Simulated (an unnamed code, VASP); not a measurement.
# One calculation of Ca7Mg2N6, two programs

```
Ca Mg N
1.0
     3.07117   -6.33021    0.00000
     3.07117    6.33021    0.00000
    -0.51243    0.00000    6.40280
Ca Mg N
7 2 6
Direct
  0.50000 0.50000 0.00000
  0.37755 0.62245 0.50000
  0.62245 0.37755 0.50000
  0.97767 0.32272 0.82513
  0.32272 0.97767 0.82513
  0.02233 0.67728 0.17487
  0.67728 0.02233 0.17487
  0.87905 0.87905 0.67306
  0.12095 0.12095 0.32694
  0.90508 0.61518 0.80371
  0.61518 0.90508 0.80371
  0.09492 0.38482 0.19629
  0.38482 0.09492 0.19629
  0.75546 0.75546 0.34079
  0.24454 0.24454 0.65921
```

Alike in both runs: task electric field gradients; functional PBE; k mesh 5 × 5 × 5; occupations fermi-dirac, width 0.02 eV; no spin polarisation.

|  | VASP | unnamed code |
| --- | --- | --- |
| version | VASP 6.6.1 | unnamed code |
| potentials or method | VASP PAW PBE potentials, release 64 (Ca_sv, Mg, N) | plane-wave PAW, scalar-relativistic |
| plane-wave cutoff (eV) | 520 | 420 |
| valence electrons in the cell | 104 | 120 |

The unnamed code gave:

- gap on the k mesh at the Fermi level (eV): 1.19
- pressure (GPa): -0.2
- rms of the force components (eV/Å): 0.010
- size of Vzz on the site where it differs most (V/Å²): 8.9

**Question.** What did VASP give for the same quantities?

**Answer.** gap on the k mesh at the Fermi level (eV): 1.18; pressure (GPa): 0.0; rms of the force components (eV/Å): 0.008; size of Vzz on the site where it differs most (V/Å²): 7.1.

Atom by atom the forces differ by 0.013 eV/Å (rms over components). The functional is the same, so the differences come from potentials, cutoffs and numerics. VASP's potentials hold 104 valence electrons a cell and the unnamed code's 120, so a difference there can come from the potentials and not from the codes.

How long it took:

- unnamed code: 56 s of wall time on 1 thread of an Arm Neoverse V2, started by `dft run input.yaml --threads 1 --pin off --max-ram 3072MiB --backend cpu --events-out ev --progress --plain --runs-dir out`.

Each time is that of a single run on a host shared with other jobs, which can slow it. A run may also have computed things that aren't shown. The unnamed code was a development build.
